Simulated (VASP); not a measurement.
# MoS2 (w_r2.pb) in VASP: single point with PBEsol+D4

Aim: the single point of MoS2 (w_r2.pb) with PBEsol+D4.

Program: VASP 6.6.1. These are calculated values, not measurements. Logs are shortened: lines on timing, memory, paths and dates and some standing lists are left out, and cuts for length are marked.

### Step 1. The cell of the first run

The cell holds a slab with vacuum, 3 atoms: a = 3.125 Å, b = 3.125 Å, c = 25.111 Å, α = 90.00°, β = 90.00°, γ = 120.00°.

### Step 2. Single point, PBEsol+D4

The input, INCAR:

```
PREC     = Accurate       # precision mode
ENCUT    = 400            # plane-wave cutoff, eV
EDIFF    = 1E-6           # SCF threshold, eV
ISMEAR   = 0              # smearing method
SIGMA    = 0.04           # smearing width, eV
LREAL    = False          # projectors in reciprocal space
LASPH    = True           # aspherical terms in the spheres
NELM     = 120            # most SCF steps
ALGO     = Normal         # electronic algorithm
ISIF     = 2              # what is computed and relaxed
LWAVE    = False          # write WAVECAR
LCHARG   = False          # write CHGCAR
LDIPOL   = True         
IDIPOL   = 3            
DIPOL    = 0.5 0.5 0.648
GGA      = PS             # functional
IVDW     = 13             # dispersion correction
NBANDS   = 20             # bands
GGA_COMPAT= False        
NELMDL   = -8
```

The input, KPOINTS:

```
regular mesh
0
Gamma
  12 12 1
```

The input, POSCAR:

```
MoS2
1.0
    3.1251708047      0.0000000000      0.0000000000
   -1.5625854024      2.7064773081      0.0000000000
    0.0000000000      0.0000000000     25.1112758847
S Mo
2 1
Direct
    0.3333333333      0.6666666667      0.5850492206
    0.3333333333      0.6666666667      0.7108070409
    0.6666666667      0.3333333333      0.6487404134
```

Potentials or basis: VASP PAW PBE potentials, release 64 (S, Mo_sv).

Command:

```
> cat potpaw_PBE.64/S/POTCAR potpaw_PBE.64/Mo_sv/POTCAR > POTCAR
> mpirun -np 1 vasp_std > vasp.out
```

OUTCAR:

```text
PREC = Accurate
   ENCUT = 400
   EDIFF = 1E-6
   ISMEAR = 0
   LREAL = False
   LASPH = True
   NELM = 120
   ISIF = 2
   GGA = PS
   IVDW = 13
   NELMDL = -8

 ion  position               nearest neighbor table
   1  0.333  0.667  0.585-   3 2.41   3 2.41   3 2.41
   2  0.333  0.667  0.711-   3 2.38   3 2.38   3 2.38
   3  0.667  0.333  0.649-   2 2.38   2 2.38   2 2.38   1 2.41   1 2.41   1 2.41

  LATTYP: Found a hexagonal cell.
 ALAT       =     3.1251708047
 C/A-ratio  =     8.0351691008

  Lattice vectors:

 A1 = (   3.1251708047,   0.0000000000,   0.0000000000)
 A2 = (  -1.5625854024,   2.7064773081,   0.0000000000)
 A3 = (   0.0000000000,   0.0000000000,  25.1112758847)

Analysis of symmetry for initial positions (statically):
=====================================================================
 Subroutine PRICEL returns:
 Original cell was already a primitive cell.

 Routine SETGRP: Setting up the symmetry group for a
 hexagonal supercell.

 Subroutine GETGRP returns: Found  6 space group operations
 (whereof  6 operations were pure point group operations)
 out of a pool of 24 trial point group operations.

The static configuration has the point symmetry C_3v.

Analysis of symmetry for dynamics (positions and initial velocities):
=====================================================================
 Subroutine PRICEL returns:
 Original cell was already a primitive cell.

 Routine SETGRP: Setting up the symmetry group for a
 hexagonal supercell.

 Subroutine GETGRP returns: Found  6 space group operations
 (whereof  6 operations were pure point group operations)
 out of a pool of 24 trial point group operations.

The dynamic configuration has the point symmetry C_3v.

 Subroutine INISYM returns: Found  6 space group operations
 (whereof  6 operations are pure point group operations),
 and found     1 'primitive' translations

----------------------------------------------------------------------------------------

                                     Primitive cell

  volume of cell :     212.3963

  direct lattice vectors                    reciprocal lattice vectors
     3.125170805  0.000000000  0.000000000     0.319982511  0.184741989  0.000000000
    -1.562585402  2.706477308  0.000000000     0.000000000  0.369483977  0.000000000
     0.000000000  0.000000000 25.111275885     0.000000000  0.000000000  0.039822748

  length of vectors
     3.125170805  3.125170805 25.111275885     0.369483977  0.369483977  0.039822748

  position of ions in fractional coordinates (direct lattice)
     0.333333333  0.666666667  0.585049221
     0.333333333  0.666666667  0.710807041
     0.666666667  0.333333333  0.648740413

  ion indices of the primitive-cell ions
   primitive index   ion index
                 1           1
                 2           2
                 3           3

----------------------------------------------------------------------------------------

 KPOINTS: regular mesh

Automatic generation of k-mesh.
 Grid dimensions read from file:
 generate k-points for:   12   12    1

 Generating k-lattice:

  Cartesian coordinates                     Fractional coordinates (reciprocal lattice)
     0.026665209  0.015395166  0.000000000     0.083333333  0.000000000  0.000000000
     0.000000000  0.030790331  0.000000000     0.000000000  0.083333333  0.000000000
     0.000000000  0.000000000  0.039822748     0.000000000  0.000000000  1.000000000

  Length of vectors
     0.030790331  0.030790331  0.039822748

  Shift w.r.t. Gamma in fractional coordinates (k-lattice)
     0.000000000  0.000000000  0.000000000

 Subroutine IBZKPT returns following result:
 ===========================================

 Found     19 irreducible k-points:

 Following reciprocal coordinates:
            Coordinates               Weight
  0.000000  0.000000  0.000000      1.000000
  0.083333 -0.000000  0.000000      6.000000
  0.166667 -0.000000  0.000000      6.000000
  0.250000  0.000000  0.000000      6.000000
  0.333333 -0.000000  0.000000      6.000000
  0.416667  0.000000  0.000000      6.000000
[... 11 lines left out ...]
  0.333333  0.250000  0.000000     12.000000
  0.333333  0.333333  0.000000      2.000000
   k-points           NKPTS =     19   k-points in BZ     NKDIM =     19   number of bands    NBANDS=     20
   number of dos      NEDOS =    301   number of ions     NIONS =      3
   total plane-waves  NPLWV =  67200
   dimension x,y,z NGX =    20 NGY =   20 NGZ =  168
   dimension x,y,z NGXF=    40 NGYF=   40 NGZF=  336
   ions per type =               2   1
   NGX,Y,Z   is equivalent  to a cutoff of  10.64, 10.64, 11.12 a.u.
   NGXF,Y,Z  is equivalent  to a cutoff of  21.28, 21.28, 22.24 a.u.
 SYSTEM =  unknown system
   PREC   = accura    normal or accurate (medium, high low for compatibility)
   ISTART =      0    job   : 0-new  1-cont  2-samecut
   ICHARG =      2    charge: 1-file 2-atom 10-const
   ISPIN  =      1    spin polarized calculation?
   LNONCOLLINEAR =      F non collinear calculations
   LSORBIT =      F    spin-orbit coupling
   LASPH  =      T    aspherical Exc in radial PAW
   ENCUT  =  400.0 eV  29.40 Ry    5.42 a.u.   5.10  5.10 40.95*2*pi/ulx,y,z
   NELM   =    120;   NELMIN=  2; NELMDL= -8     # of ELM steps
   EDIFF  = 0.1E-05   stopping-criterion for ELM
   LREAL  =      F    real-space projection
   EDIFFG = 0.1E-04   stopping-criterion for IOM
   NSW    =      0    number of steps for IOM
   IBRION =     -1    ionic relax: 0-MD 1-quasi-New 2-CG
   NFREE  =      0    steps in history (QN), initial steepest desc. (CG)
   ISIF   =      2    stress and relaxation
   ISYM   =      2    0-nonsym 1-usesym 2-fastsym
   POTIM  = 0.5000    time-step for ionic-motion
   TEBEG  =    0.0;   TEEND  =   0.0 temperature during run
   PSTRESS=    0.0 pullay stress
   NELECT =      26.0000    total number of electrons
   NUPDOWN=      -1.0000    fix difference up-down
   EMIN   =  10.00;   EMAX   =-10.00  energy-range for DOS
   EFERMI =   0.00;   METHOD = LEGACY
   ISMEAR =     0;   SIGMA  =   0.04  broadening in eV -4-tet -1-fermi 0-gaus
   EFERMI_NEDOS =   21; number of points for ismear=-14 and -15
   IALGO  =     38    algorithm
   IMIX   =      4    mixing-type and parameters
     AMIX     =   0.40;   BMIX     =  1.00
     AMIX_MAG =   1.60;   BMIX_MAG =  1.00
  volume/ion in A,a.u.               =      70.80       477.77
  Fermi-wavevector in a.u.,A,eV,Ry     =   0.812862  1.536087  8.989983  0.660745
  Thomas-Fermi vector in A             =   1.922482
   LORBIT       =      0    0 simple, 1 ext, 2 COOP (PROOUT), +10 PAW based schemes
   GGA     = PS    functional components
   LHFCALC =     F    Hartree Fock is set to
   AEXX    =    0.0000 exact exchange contribution
   IVDW    =    13    specifies the selected vdW correction
   LEPSILON=     F    determine dielectric tensor
   LRPA    =     F    only Hartree local field effects (RPA)
 non-spin polarized calculation
 Gauss-broadening in eV      SIGMA  =   0.04
  energy-cutoff  :      400.00
  volume of cell :      212.40
 maximum number of plane-waves:      3883
   NGX = 11   NGY = 11   NGZ = 81

 dipolmoment           0.000000      0.000000     -0.000942 electrons x Angstroem

 number of electron      26.0000004 magnetization

 dipolmoment           0.000000      0.000000      0.001407 electrons x Angstroem

 Free energy of the ion-electron system (eV)
  ---------------------------------------------------
  ext. energy  EPLUGINS =         0.00000000
  ---------------------------------------------------
  free energy    TOTEN  =       -23.40981605 eV

  energy without entropy =      -23.40981605  energy(sigma->0) =      -23.40981605

 E-fermi :  -2.3988     XC(G=0):  -3.1301

 val. band max:       -2.7007492951   @ k =   0.3333   0.3333   0.0000
 cond. band min:      -0.8368933375   @ k =   0.1667   0.1667   0.0000
 fundamental gap:      1.8638559576
 Fermi energy:        -2.3987740580

 k-point     1 :       0.0000    0.0000    0.0000
  band No.  band energies     occupation
      1     -63.4077      2.00000
      2     -37.6285      2.00000
      3     -37.3411      2.00000
      4     -37.3411      2.00000
      5     -16.9394      2.00000
      6     -15.6381      2.00000
[... 12 lines left out ...]
     19       2.9055      0.00000
     20       3.3345      0.00000

 k-point     2 :       0.0833   -0.0000    0.0000
  band No.  band energies     occupation
      1     -63.4045      2.00000
      2     -37.6225      2.00000
      3     -37.3720      2.00000
      4     -37.3480      2.00000
      5     -16.8280      2.00000
      6     -15.5899      2.00000
[... 12 lines left out ...]
     19       3.0478      0.00000
     20       3.4964      0.00000

 k-point     3 :       0.1667   -0.0000    0.0000
  band No.  band energies     occupation
      1     -63.3957      2.00000
      2     -37.6058      2.00000
      3     -37.4561      2.00000
      4     -37.3672      2.00000
      5     -16.5103      2.00000
      6     -15.4526      2.00000
[... 12 lines left out ...]
     19       3.4616      0.00000
     20       3.9254      0.00000

 k-point     4 :       0.2500    0.0000    0.0000
  band No.  band energies     occupation
      1     -63.3837      2.00000
      2     -37.5831      2.00000
      3     -37.5695      2.00000
      4     -37.3932      2.00000
      5     -16.0371      2.00000
      6     -15.2494      2.00000
[... 314 lines left out ...]
 k-point    18 :       0.3333    0.2500    0.0000
  band No.  band energies     occupation
      1     -63.3552      2.00000
      2     -37.7132      2.00000
      3     -37.5763      2.00000
      4     -37.5284      2.00000
      5     -14.6774      2.00000
      6     -14.5921      2.00000
[... 12 lines left out ...]
     19       5.5682      0.00000
     20       6.6565      0.00000

 k-point    19 :       0.3333    0.3333    0.0000
  band No.  band energies     occupation
      1     -63.3535      2.00000
      2     -37.6786      2.00000
      3     -37.6299      2.00000
      4     -37.5254      2.00000
      5     -14.6113      2.00000
      6     -14.5190      2.00000
[... 12 lines left out ...]
     19       4.8499      0.00000
     20       6.9500      0.00000

------------------------ aborting loop because EDIFF is reached ----------------------------------------

 vacuum level on the upper side and lower side of the slab       (xc-potential included)         0.006        -0.024

  DFT-D4 for vdW energy calculation

  Edisp (eV):   -0.51273

  FORCE on cell =-STRESS in cart. coord.  units (eV):
  Direction    XX          YY          ZZ          XY          YZ          ZX
  --------------------------------------------------------------------------------------
  -------------------------------------------------------------------------------------
  Total      -0.44503    -0.44503    -1.16292     0.00000    -0.00000     0.00000
  in kB      -3.35703    -3.35703    -8.77227     0.00000    -0.00000     0.00000
  external pressure =       -5.16 kB  Pullay stress =        0.00 kB

 VOLUME and BASIS-vectors are now :
 -----------------------------------------------------------------------------
  energy-cutoff  :      400.00
  volume of cell :      212.40
      direct lattice vectors                 reciprocal lattice vectors
     3.125170805  0.000000000  0.000000000     0.319982511  0.184741989  0.000000000
    -1.562585402  2.706477308  0.000000000     0.000000000  0.369483977  0.000000000
     0.000000000  0.000000000 25.111275885     0.000000000  0.000000000  0.039822748

 POSITION                                       TOTAL-FORCE (eV/Angst)
 -----------------------------------------------------------------------------------
     -0.00000      1.80432     14.69133        -0.000000      0.000000      0.643440
     -0.00000      1.80432     17.84927         0.000000      0.000000     -0.018846
      1.56259      0.90216     16.29070        -0.000000     -0.000000     -0.624595
 -----------------------------------------------------------------------------------
    total drift:                               -0.000001      0.000001      0.000204

  FREE ENERGIE OF THE ION-ELECTRON SYSTEM (eV)
  ---------------------------------------------------
  free  energy   TOTEN  =       -23.9225508714 eV

  energy  without entropy=      -23.9225508714  energy(sigma->0) =      -23.92255087

 vacuum level on the upper side and lower side of the slab         3.196         3.165
```

It took 2 min on 1 thread of Intel Xeon 8259CL, shared host; peak memory 0.26 GiB.

Results:

- Free energy: -23.9226 eV
- Largest force: 0.643 eV/Å
- Band gap on the k mesh: 1.86 eV, indirect (least direct gap 1.90 eV)
- Dispersion energy per atom: -0.171 eV

Forces in eV/Å, atoms in the order of the input:
```
S    0.000  0.000  0.643
S    0.000  0.000 -0.019
Mo   0.000  0.000 -0.625
```

Levels at points of the mesh, in eV from the valence-band top:
| k point | band 10 | band 11 | band 12 | band 13 | band 14 | band 15 | band 16 | band 17 |
| --- | --- | --- | --- | --- | --- | --- | --- | --- |
| (0.00, 0.00, 0.00) | -1.98 | -1.36 | -1.36 | -0.21 | 2.89 | 2.89 | 3.15 | 3.15 |
| (0.50, 0.00, 0.00) | -3.14 | -2.03 | -0.81 | -0.69 | 2.47 | 2.93 | 3.91 | 4.42 |

Caveat: the PAW data sets were made with another functional, which shifts forces and pressure a little.
